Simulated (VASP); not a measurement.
# ZrOF2 (P-4m2) in VASP: relaxation of cell and atoms with PBE

Aim: the relaxation of cell and atoms of ZrOF2 with PBE.

All numbers are computed with VASP 6.6.1; they aren't measurements. Logs are shortened: lines on timing, memory, paths and dates and some standing lists are left out, and cuts for length are marked.

## (1) The cell of the first run

Symmetry: P-4m2, No. 115, tetragonal system. The conventional cell has a = 3.045 Å, b = 3.045 Å, c = 4.289 Å, α = 90.00°, β = 90.00°, γ = 90.00°. Zr (site symmetry -4m2) has 4 F at 1.83 Å within 2.4 Å. Within 2.5 Å of O (site symmetry -4m2) lie 4 F at 1.89 Å. F (site symmetry 2mm) has 2 Zr at 1.83 Å and 2 O at 1.89 Å within 2.4 Å.

The cell was generated, and may not be a known phase.

## (2) Relaxation of cell and atoms, PBE

INCAR

```
  PREC = Accurate
  ENCUT = 1350
  EDIFF = 1E-7
  ISMEAR = 0
  SIGMA = 0.1
  LREAL = F
  LASPH = T
  NELM = 120
  ALGO = Normal
  ISIF = 3
  LWAVE = F
  LCHARG = F
  GGA = PE
  IBRION = 2
  NSW = 90
  EDIFFG = -0.04
  GGA_COMPAT = F
  NELMIN = 4
```

KPOINTS

```
Automatic mesh
0
Gamma
  6 6 4
```

POSCAR

```
ZrOF2
1.0
    3.0454084400      0.0000000000      0.0000000000
    0.0000000000      3.0454084400      0.0000000000
    0.0000000000      0.0000000000      4.2893733000
Zr O F
1 1 2
Direct
    0.5000000000      0.5000000000      0.5000000000
    0.0000000000      0.0000000000      0.0000000000
    0.5000000000      0.0000000000      0.7382648000
    0.0000000000      0.5000000000      0.2617352000
```

Potentials or basis: VASP PAW PBE potentials, release 64 (Zr_sv, O_h, F_h).

Launch:

```sh
> cat potpaw_PBE.64/Zr_sv/POTCAR potpaw_PBE.64/O_h/POTCAR potpaw_PBE.64/F_h/POTCAR > POTCAR
> mpirun -np 1 vasp_std > vasp.out
```

OUTCAR:

```text
PREC = Accurate
   ENCUT = 1350
   EDIFF = 1E-7
   ISMEAR = 0
   LREAL = F
   LASPH = T
   NELM = 120
   ISIF = 3
   GGA = PE
   IBRION = 2
   NSW = 90
   EDIFFG = -0.04
   NELMIN = 4

 ion  position               nearest neighbor table
   1  0.500  0.500  0.500-   3 1.83   4 1.83   3 1.83   4 1.83
   2  0.000  0.000  0.000-
   3  0.500  0.000  0.738-   1 1.83   1 1.83
   4  0.000  0.500  0.262-   1 1.83   1 1.83

  LATTYP: Found a simple tetragonal cell.
 ALAT       =     3.0454084400
 C/A-ratio  =     1.4084722573

  Lattice vectors:

 A1 = (   3.0454084400,   0.0000000000,   0.0000000000)
 A2 = (   0.0000000000,   3.0454084400,   0.0000000000)
 A3 = (   0.0000000000,   0.0000000000,   4.2893733000)

Analysis of symmetry for initial positions (statically):
=====================================================================
 Subroutine PRICEL returns:
 Original cell was already a primitive cell.

 Routine SETGRP: Setting up the symmetry group for a
 simple tetragonal supercell.

 Subroutine GETGRP returns: Found  8 space group operations
 (whereof  8 operations were pure point group operations)
 out of a pool of 16 trial point group operations.

The static configuration has the point symmetry D_2d.

Analysis of symmetry for dynamics (positions and initial velocities):
=====================================================================
 Subroutine PRICEL returns:
 Original cell was already a primitive cell.

 Routine SETGRP: Setting up the symmetry group for a
 simple tetragonal supercell.

 Subroutine GETGRP returns: Found  8 space group operations
 (whereof  8 operations were pure point group operations)
 out of a pool of 16 trial point group operations.

The dynamic configuration has the point symmetry D_2d.

 Subroutine INISYM returns: Found  8 space group operations
 (whereof  8 operations are pure point group operations),
 and found     1 'primitive' translations

----------------------------------------------------------------------------------------

                                     Primitive cell

  volume of cell :      39.7818

  direct lattice vectors                    reciprocal lattice vectors
     3.045408440  0.000000000  0.000000000     0.328363180  0.000000000  0.000000000
     0.000000000  3.045408440  0.000000000     0.000000000  0.328363180  0.000000000
     0.000000000  0.000000000  4.289373300     0.000000000  0.000000000  0.233134290

[... 79 lines left out ...]
   ISTART =      0    job   : 0-new  1-cont  2-samecut
   ICHARG =      2    charge: 1-file 2-atom 10-const
   ISPIN  =      1    spin polarized calculation?
   LNONCOLLINEAR =      F non collinear calculations
   LSORBIT =      F    spin-orbit coupling
   LASPH  =      T    aspherical Exc in radial PAW
   ENCUT  = 1350.0 eV  99.22 Ry    9.96 a.u.   9.12  9.12 12.85*2*pi/ulx,y,z
   NELM   =    120;   NELMIN=  4; NELMDL= -5     # of ELM steps
   EDIFF  = 0.1E-06   stopping-criterion for ELM
   LREAL  =      F    real-space projection
   EDIFFG = -.4E-01   stopping-criterion for IOM
   NSW    =     90    number of steps for IOM
   IBRION =      2    ionic relax: 0-MD 1-quasi-New 2-CG
   NFREE  =      1    steps in history (QN), initial steepest desc. (CG)
   ISIF   =      3    stress and relaxation
   ISYM   =      2    0-nonsym 1-usesym 2-fastsym
   POTIM  = 0.5000    time-step for ionic-motion
   TEBEG  =    0.0;   TEEND  =   0.0 temperature during run
   PSTRESS=    0.0 pullay stress
   NELECT =      32.0000    total number of electrons
   NUPDOWN=      -1.0000    fix difference up-down
   EMIN   =  10.00;   EMAX   =-10.00  energy-range for DOS
   EFERMI =   0.00;   METHOD = LEGACY
   ISMEAR =     0;   SIGMA  =   0.10  broadening in eV -4-tet -1-fermi 0-gaus
   EFERMI_NEDOS =   21; number of points for ismear=-14 and -15
   IALGO  =     38    algorithm
   IMIX   =      4    mixing-type and parameters
     AMIX     =   0.40;   BMIX     =  1.00
     AMIX_MAG =   1.60;   BMIX_MAG =  1.00
  volume/ion in A,a.u.               =       9.95        67.12
  Fermi-wavevector in a.u.,A,eV,Ry     =   1.522521  2.877147 31.539243  2.318069
  Thomas-Fermi vector in A             =   2.631089
   LORBIT       =      0    0 simple, 1 ext, 2 COOP (PROOUT), +10 PAW based schemes
   GGA     = PE    functional components
   LHFCALC =     F    Hartree Fock is set to
   AEXX    =    0.0000 exact exchange contribution
   IVDW    =     0    specifies the selected vdW correction
   LEPSILON=     F    determine dielectric tensor
   LRPA    =     F    only Hartree local field effects (RPA)
 conjugate gradient relaxation of ions
 non-spin polarized calculation
 Gauss-broadening in eV      SIGMA  =   0.10
  energy-cutoff  :     1350.00
  volume of cell :       39.78
 maximum number of plane-waves:      4504
   NGX = 19   NGY = 19   NGZ = 25

--------------------------------------- Ionic step        1  -------------------------------------------

 number of electron      32.0000004 magnetization

 Free energy of the ion-electron system (eV)
  ---------------------------------------------------
  ext. energy  EPLUGINS =         0.00000000
  ---------------------------------------------------
  free energy    TOTEN  =       -16.88705220 eV

  energy without entropy =      -16.88564284  energy(sigma->0) =      -16.88634752

------------------------ aborting loop because EDIFF is reached ----------------------------------------

  FORCE on cell =-STRESS in cart. coord.  units (eV):
  Direction    XX          YY          ZZ          XY          YZ          ZX
  --------------------------------------------------------------------------------------
  -------------------------------------------------------------------------------------
  Total       28.6679438     28.6679438     16.8436784      0.0000000      0.0000000      0.0000000
  in kB     1154.5751051   1154.5751051    678.3636765      0.0000000      0.0000000      0.0000000
  external PRESSURE =     995.8379622 kB  Pullay stress =       0.0000000 kB
[... 1218 lines left out ...]
     19       6.5435      0.00000
     20       6.8201      0.00000

 [... further k-points ...]

[... ionic steps 4 to 12 ...]

--------------------------------------- Ionic step       13  -------------------------------------------

 number of electron      32.0000007 magnetization

------------------------ aborting loop because EDIFF is reached ----------------------------------------
[... 71 lines left out ...]
--------------------------------------- Ionic step       15  -------------------------------------------

 number of electron      32.0000013 magnetization

 Free energy of the ion-electron system (eV)
  ---------------------------------------------------
  ext. energy  EPLUGINS =         0.00000000
  ---------------------------------------------------
  free energy    TOTEN  =       -24.06857861 eV

  energy without entropy =      -24.05069597  energy(sigma->0) =      -24.05963729

 E-fermi :   4.0739     XC(G=0):  -9.6856

 val. band max:        4.0583033184   @ k =   0.5000   0.5000   0.5000
 cond. band min:       4.0902255830   @ k =   0.1667   0.1667   0.0000
 fundamental gap:      0.0319222646
 Fermi energy:         4.0739123957
[... 583 lines left out ...]
  FREE ENERGIE OF THE ION-ELECTRON SYSTEM (eV)
  ---------------------------------------------------
  free  energy   TOTEN  =       -24.0685786118 eV

  energy  without entropy=      -24.0506959655  energy(sigma->0) =      -24.05963729

 reached required accuracy - stopping structural energy minimisation
```

OSZICAR:

```text
N       E                     dE             d eps       ncg     rms          rms(c)
DAV:   1     0.512944469758E+03    0.51294E+03   -0.31970E+04  1200   0.346E+03
DAV:   2     0.388377126280E+02   -0.47411E+03   -0.45297E+03  1460   0.623E+02
DAV:   3    -0.214775647321E+02   -0.60315E+02   -0.57750E+02  2020   0.192E+02
[... 229 lines left out ...]
DAV:   7    -0.240685740168E+02    0.72021E-05   -0.17408E-04  1596   0.117E-01    0.374E-02
DAV:   8    -0.240685799430E+02   -0.59262E-05   -0.41013E-05  1436   0.676E-02    0.108E-02
DAV:   9    -0.240685790176E+02    0.92546E-06   -0.36281E-06  1316   0.182E-02    0.642E-03
DAV:  10    -0.240685785225E+02    0.49501E-06   -0.10600E-06  1404   0.105E-02    0.162E-03
DAV:  11    -0.240685786118E+02   -0.89203E-07   -0.12347E-07   664   0.344E-03
  15 F= -.24068579E+02 E0= -.24059637E+02  d E =-.125494E-01
```

Wall time 18 min (1 thread of Intel Xeon Platinum 8259CL at 2.50GHz (Skylake/Cascade Lake), shared host); peak memory 0.34 GiB.

What came out:

```yaml
Free_energy: -24.0686 eV
Relaxed_volume: 15.04 Å³/atom
Relaxed_cell: a = 3.974 Å, b = 3.974 Å, c = 3.810 Å, α = 90.00°, β = 90.00°, γ = 90.00°
Space_group_after_relaxing_to_0.1_Å: P4/mmm (No. 123)
Energy_gained_by_relaxing: 1795.4 meV/atom
Ionic_steps: 15
Pressure_after_relaxing: -0.3 GPa
Largest_force_after_relaxing: 0.018 eV/Å
Band_gap_on_the_k_mesh: zero (bands 16 and 17 overlap by 0.19 eV)
```

Forces on the atoms (eV/Å):
```
Zr   0.000  0.000  0.000
O    0.000  0.000  0.000
F    0.000  0.000 -0.018
F    0.000  0.000  0.018
```

Stress tensor (GPa, compression positive):
```
-0.27  0.00  0.00
 0.00 -0.27  0.00
 0.00  0.00 -0.39
```

The path:
```csv
step,energy change (eV),largest force (eV/Å),pressure (GPa),volume (Å³)
1,0.0000,0.2476,99.58,39.78
2,-2.5552,3.1816,-18.97,86.68
3,-4.5747,3.1197,-2.33,60.74
4,-5.5892,2.5502,-4.16,62.15
5,-6.6018,1.1124,-12.22,64.81
6,-7.0169,0.1604,8.20,55.42
7,-7.0603,0.3717,2.24,57.44
8,-7.0602,0.3569,2.62,57.30
9,-7.0955,0.2954,1.69,58.08
10,-7.1528,0.1711,-1.16,60.44
11,-7.1570,0.1402,-2.16,61.24
12,-7.1685,0.0536,0.74,60.44
13,-7.1690,0.0650,0.25,60.57
14,-7.1740,0.0539,0.13,60.46
15,-7.1815,0.0184,-0.31,60.18
```

Final structure:
```
CELL_PARAMETERS angstrom
3.97447 0.00000 0.00000
0.00000 3.97447 0.00000
0.00000 0.00000 3.80967
ATOMIC_POSITIONS crystal
Zr 0.50000 0.50000 0.50000
O 0.00000 0.00000 0.00000
F 0.50000 0.00000 0.50591
F 0.00000 0.50000 0.49409
```

Caveat: the k points lie up to 0.41 Å⁻¹ apart in the final cell; the volume moved by over 15 % at a fixed basis, so the end points are rough.

The gap in the log of VASP goes by the Fermi energy; the results here count the filled bands.